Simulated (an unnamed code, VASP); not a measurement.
SnSe2: VASP beside the unnamed code

INCAR

```
PREC = Accurate
ENCUT = 500
EDIFF = 1E-6
ISMEAR = 0
SIGMA = 0.03
LREAL = F
LASPH = T
NELM = 120
ALGO = Normal
ISIF = 2
LWAVE = F
LCHARG = T
GGA = PE
IVDW = 12
LELF = T
LVHAR = T
NBANDS = 20
GGA_COMPAT = F
```

The input KPOINTS:

```
Automatic mesh
0
Gamma
  12 12 6
```

Contents of POSCAR:

```
SnSe2
1.0
    3.7440000000      0.0000000000      0.0000000000
   -1.8720000000      3.2423991118      0.0000000000
    0.0000000000      0.0000000000      6.6590000000
Sn Se
1 2
Direct
    0.0000000000      0.0000000000      0.0000000000
    0.3333333333      0.6666666667      0.2651331237
    0.6666666667      0.3333333333      0.7348668763
```

Input for the unnamed code:

```yaml
crystal:
  lattice:
    - [3.744, 0.0, 0.0]
    - [-1.872, 3.2423991118, 0.0]
    - [0.0, 0.0, 6.659]
  atoms:
    - { symbol: Sn, position: [0.0, 0.0, 0.0] }
    - { symbol: Se, position: [0.3333333333, 0.6666666667, 0.2651331237] }
    - { symbol: Se, position: [0.6666666667, 0.3333333333, 0.7348668763] }
basis:
  ecutwfc: 420
kpoints:
  mp_grid: { grid: [12, 12, 6] }
hamiltonian:
  xc: pbe
  dispersion: d3bj
scf:
  occupations: { method: gaussian, width: 0.03 }
output:
  forces: true
  stress: true
  eigenvalues: true
```

Alike in both runs: task single point; functional PBE; dispersion D3(BJ); k mesh 12 × 12 × 6; occupations gaussian, width 0.03 eV; no spin polarisation.

|  | VASP | unnamed code |
| --- | --- | --- |
| version | VASP 6.6.1 | unnamed code |
| potentials or method | VASP PAW PBE potentials, release 64 (Sn_d, Se) | scalar-relativistic, plane waves, PAW |
| plane-wave cutoff (eV) | 500 | 420 |
| valence electrons in the cell | 26 | 46 |

|  | VASP | unnamed code | unnamed code less VASP |
| --- | --- | --- | --- |
| gap on the k mesh at the Fermi level (eV) | none | none | - |
| pressure (GPa) | -2.9 | -3.0 | -0.06 |
| traceless stress, the component that is largest in VASP (GPa) | -6.02 | -6.05 | -0.030 |
| rms of the force components (eV/Å) | 0.510 | 0.516 | +0.0057 |

Atom by atom the forces differ by 0.006 eV/Å (rms over components). A gap of «none» marks a metal or a gap that the smearing closes. VASP's potentials hold 26 valence electrons a cell and the unnamed code's 46, so a difference there can come from the potentials and not from the codes.

Run times:

- unnamed code: 5.4 s of wall time on 1 thread of an Intel Xeon 6975P-C (Granite Rapids), started by `dft run input.yaml --threads 1 --pin off --max-ram 2048MiB --backend cpu --events-out ev --progress --plain --runs-dir out`.

Each time is that of a single run on a shared host, so it is rough. A time includes anything else that the run computed. The unnamed code was a development build.
